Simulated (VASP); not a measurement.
# NaTaO (P-6m2) in VASP: further runs, part 2 of 2

VASP 6.6.1.

## 4. Single point, PBE

This run uses another cell than the first one, of 19.87 Å³/atom.

INCAR reads:

```
  PREC = Accurate
  ENCUT = 600
  EDIFF = 1E-6
  ISMEAR = 0
  SIGMA = 0.2
  LREAL = F
  LASPH = T
  NELM = 120
  ALGO = Normal
  ISIF = 2
  LWAVE = F
  LCHARG = T
  GGA = PE
  LELF = T
  LVHAR = T
  NBANDS = 19
  GGA_COMPAT = F
```

KPOINTS reads:

```
Automatic mesh
0
Gamma
  6 6 5
```

POSCAR reads:

```
NaTaO
1.0
    3.4499488202      0.0000000000      0.0000000000
   -1.7249744101      2.9877433201      0.0000000000
    0.0000000000      0.0000000000      5.7834027443
Na Ta O
1 1 1
Direct
    0.6666666667      0.3333333333      0.0000000000
    0.0000000000      0.0000000000      0.5000000000
    0.3333333333      0.6666666667      0.5000000000
```

Run with:

```bash
> cat potpaw_PBE.64/Na_pv/POTCAR potpaw_PBE.64/Ta_pv/POTCAR potpaw_PBE.64/O/POTCAR > POTCAR
> mpirun -np 1 vasp_std > vasp.out
```

It took 28 s on 1 thread of Intel Xeon 8259CL, shared host; peak memory 0.2 GiB.

Results (log left out):

```
Free energy            : -20.1399 eV
Pressure               : 0.2 GPa
Band gap on the k mesh : zero (bands 12 and 13 overlap by 1.71 eV)
```

Stress tensor (GPa, compression positive):
```
-0.05  0.00  0.00
 0.00 -0.05  0.00
 0.00  0.00  0.56
```

Levels at points of the mesh, in eV from the Fermi level:
```csv
k point,band 8,band 9,band 10,band 11,band 12,band 13,band 14,band 15,band 16,band 17
"(0.00, 0.00, 0.00)",-8.34,-8.34,-6.16,-3.72,0.86,1.22,1.22,2.00,3.19,5.78
"(0.50, 0.00, 0.00)",-8.09,-6.74,-6.58,-1.21,-0.30,0.57,0.65,2.63,2.98,4.53
```

Caveat: spin-orbit coupling is left out, which moves the levels of the heavy elements.

## 5. Single point, PBE

This run uses another cell than the first one, of 33.55 Å³/atom.

INCAR reads:

```
SYSTEM = NaTaO
ALGO = Normal
EDIFF = 1E-6
ENCUT = 600
GGA = PE
GGA_COMPAT = .False.
ISIF = 2
ISMEAR = 0
LASPH = .True.
LCHARG = .False.
LREAL = .False.
LWAVE = .False.
NBANDS = 19
NELM = 120
PREC = Accurate
SIGMA = 0.2
```

KPOINTS reads:

```
k-points
0
Gamma
  5 5 5
  0 0 0
```

POSCAR reads:

```
NaTaO
1.0
    5.4927709081      0.0000000038      0.0000000000
   -2.7463854573      4.7568791417      0.0000000000
    0.0000000000      0.0000000000      3.8519233438
Na Ta O
1 1 1
Direct
    0.3333333333      0.6666666667      0.5000000000
    0.0000000000      0.0000000000      0.5000000000
    0.0000000000      0.0000000000      0.0000000000
```

Potentials or basis: VASP PAW PBE potentials, release 64 (Na_pv, Ta_pv, O).

Run with:

```bash
> cat potpaw_PBE.64/Na_pv/POTCAR potpaw_PBE.64/Ta_pv/POTCAR potpaw_PBE.64/O/POTCAR > POTCAR
> mpirun -np 1 vasp_std > vasp.out
```

OUTCAR:

```text
SYSTEM = NaTaO
   EDIFF = 1E-6
   ENCUT = 600
   GGA = PE
   ISIF = 2
   ISMEAR = 0
   LASPH = .True.
   LREAL = .False.
   NELM = 120
   PREC = Accurate

 ion  position               nearest neighbor table
   1  0.333  0.667  0.500-   2 3.17   2 3.17   2 3.17
   2  0.000  0.000  0.500-   3 1.93   3 1.93   1 3.17   1 3.17   1 3.17
   3  0.000  0.000  0.000-   2 1.93   2 1.93

  LATTYP: Found a hexagonal cell.
[... 513 lines left out ...]
------------------------ aborting loop because EDIFF is reached ----------------------------------------

  FORCE on cell =-STRESS in cart. coord.  units (eV):
  Direction    XX          YY          ZZ          XY          YZ          ZX
  --------------------------------------------------------------------------------------
  -------------------------------------------------------------------------------------
  Total        0.4439056      0.4439056      0.3063024      0.0000000      0.0000000      0.0000000
  in kB        7.0665914      7.0665914      4.8760677      0.0000000      0.0000000      0.0000000
  external PRESSURE =       6.3364168 kB  Pullay stress =       0.0000000 kB

 VOLUME and BASIS-vectors are now :
 -----------------------------------------------------------------------------
  energy-cutoff  :      600.00
  volume of cell :      100.64
      direct lattice vectors                 reciprocal lattice vectors
     5.492770908  0.000000004  0.000000000     0.182057475  0.105110932  0.000000000
    -2.746385457  4.756879142  0.000000000    -0.000000000  0.210221864  0.000000000
     0.000000000  0.000000000  3.851923344     0.000000000  0.000000000  0.259610566

 POSITION                                       TOTAL-FORCE (eV/Angst)
 -----------------------------------------------------------------------------------
     -0.00000      3.17125      1.92596        -0.000000      0.000000      0.000000
      0.00000      0.00000      1.92596         0.000000     -0.000000      0.000000
      0.00000      0.00000      0.00000         0.000000     -0.000000      0.000000
 -----------------------------------------------------------------------------------
    total drift:                                0.000000     -0.000000     -0.000000

  FREE ENERGIE OF THE ION-ELECTRON SYSTEM (eV)
  ---------------------------------------------------
  free  energy   TOTEN  =       -18.2180007652 eV

  energy  without entropy=      -18.1045334412  energy(sigma->0) =      -18.16126710
```

stdout:

```text
POSCAR found type information on POSCAR NaTaO
 POSCAR found :  3 types and       3 ions
 scaLAPACK will be used
 LDA part: xc-table for (Slater+PW92), standard interpolation
 POSCAR, INCAR and KPOINTS ok, starting setup
 FFT: planning ... GRIDC
 FFT: planning ... GRID_SOFT
 FFT: planning ... GRID
 WAVECAR not read
 entering main loop
```

It took 44 s on 1 thread of Intel Xeon 8259CL, shared host; peak memory 0.27 GiB.

What came out:

* Free energy: -18.2180 eV
* Pressure: 0.6 GPa
* Band gap on the k mesh: zero (bands 12 and 13 overlap by 0.30 eV)

Stress tensor (GPa, compression positive):
```
0.71 0.00 0.00
0.00 0.71 0.00
0.00 0.00 0.49
```

Caveat: spin-orbit coupling is left out, which moves the levels of the heavy elements.

## 6. The runs side by side

```csv
cell,k mesh,gap on the mesh (eV),pressure (GPa)
"a = 3.450, b = 3.450, c = 5.636 Å, angles 90.0, 90.0, 120.0°, 3 atoms, atomic positions A",6 × 6 × 5,none,0.3
"a = 3.445, b = 3.445, c = 5.826 Å, angles 90.0, 90.0, 120.0°, 3 atoms, atomic positions B",6 × 6 × 5,none,0.3
"a = 3.450, b = 3.450, c = 5.783 Å, angles 90.0, 90.0, 120.0°, 3 atoms, atomic positions B",6 × 6 × 5,none,0.2
"a = 5.493, b = 5.493, c = 3.852 Å, angles 90.0, 90.0, 120.0°, 3 atoms, atomic positions C",5 × 5 × 5,none,0.6
```

Alike in all rows: task single point; level PBE; potentials or basis VASP PAW PBE potentials, release 64 (Na_pv, Ta_pv, O); no spin polarisation; cutoff (eV) 600; smearing gaussian 0.2 eV.

Caveats: spin-orbit coupling is left out, which moves the levels of the heavy elements.

Absolute energies hang on the potentials; compare differences alone.
